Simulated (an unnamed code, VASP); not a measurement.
**Ag: VASP beside the unnamed code**

```
Ag
1.0
     4.44641    0.00000    0.00000
     0.00000    4.45826    0.00000
     0.00000    0.00000   14.00000
Ag
2
Cartesian
  1.1116 3.4211 7.0000
  3.3348 1.0371 7.0000
```

Change from the starting cell: species swapped into a sheet of the Bi type.

Alike in both runs: task single point; functional PBE; k mesh 4 × 4 × 1; occupations gaussian, width 0.1 eV; no spin polarisation.

|  | VASP | unnamed code |
| --- | --- | --- |
| version | VASP 6.6.1 | unnamed code |
| potentials or method | VASP PAW PBE potentials, release 64 (Ag) | scalar-relativistic, plane waves, PAW |
| plane-wave cutoff (eV) | 520 | 420 |
| valence electrons in the cell | 22 | 38 |

|  | VASP | unnamed code | unnamed code less VASP |
| --- | --- | --- | --- |
| gap on the k mesh at the Fermi level (eV) | none | none | - |
| rms of the force components (eV/Å) | 0.098 | 0.100 | +0.0020 |

Atom by atom the forces differ by 0.002 eV/Å (rms over components). A gap of «none» marks a metal or a gap that the smearing closes. With one functional, cell and mesh, what is left measures potentials, basis and numerics. VASP's potentials hold 22 valence electrons a cell and the unnamed code's 38, so a difference there can come from the potentials and not from the codes. The unnamed code's warnings: slab cell height set.

Run times:

- unnamed code: 3.8 s of wall time on 1 thread of an Intel Xeon Platinum 8488C (Sapphire Rapids), started by `dft run input.yaml --threads 1 --pin off --max-ram 2048MiB --backend cpu --events-out ev --progress --plain --runs-dir out`.

Each time is that of a single run on a shared host, so it is rough. A run may also have computed things that aren't shown. The unnamed code was a development build. These times show the scale of the cost.
